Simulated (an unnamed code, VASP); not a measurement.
# Two plane-wave programs on NiH2Cl

```
CELL_PARAMETERS angstrom
3.08931 0.00000 0.00000
-1.54465 2.67542 0.00000
0.00000 0.00000 4.53130
ATOMIC_POSITIONS crystal
Ni 0.00000 0.00000 0.00000
H 0.33333 0.66667 0.00000
H 0.66667 0.33333 0.00000
Cl 0.00000 0.00000 0.50000
```

Change from the starting cell: species swapped into the TiMoP2 type (P-3m1, No. 164).

Alike in both runs: functional PBE; k mesh 12 × 12 × 8; occupations gaussian, width 0.1 eV; no spin polarisation.

The unnamed code relaxed the structure, and its values are those at the end. VASP's run is a single point on that final structure, the one shown.

```csv
,VASP,unnamed code
version,VASP 6.6.1,unnamed code
potentials or method,"VASP PAW PBE potentials, release 64 (Ni, H, Cl)","scalar-relativistic, plane waves, PAW"
plane-wave cutoff (eV),520,420
valence electrons in the cell,19,27
```

```csv
,VASP,unnamed code,unnamed code less VASP
gap on the k mesh at the Fermi level (eV),none,none,-
pressure (GPa),-0.1,0.0,+0.07
```

A gap of «none» marks a metal or a gap that the smearing closes. VASP's potentials hold 19 valence electrons a cell and the unnamed code's 27, so a difference there can come from the potentials and not from the codes.

How long it took:

|  | unnamed code | VASP |
| --- | --- | --- |
| wall time | 13 s | not given |
| run on | 1 thread | 1 core |
| processor | Intel Xeon at 2.3 GHz | Intel Xeon 8259CL |
| launch command | `dft run input.yaml --threads 1 --pin off --max-ram 2560MiB --backend cpu --events-out ev --progress --plain --runs-dir out` | `mpirun -np 1 vasp_std > vasp.out` |

Each run was timed once on a host shared with other jobs, which can slow it. The unnamed code's time covers its whole relaxation, of 5 steps. The unnamed code was a development build. These times show the scale of the cost.
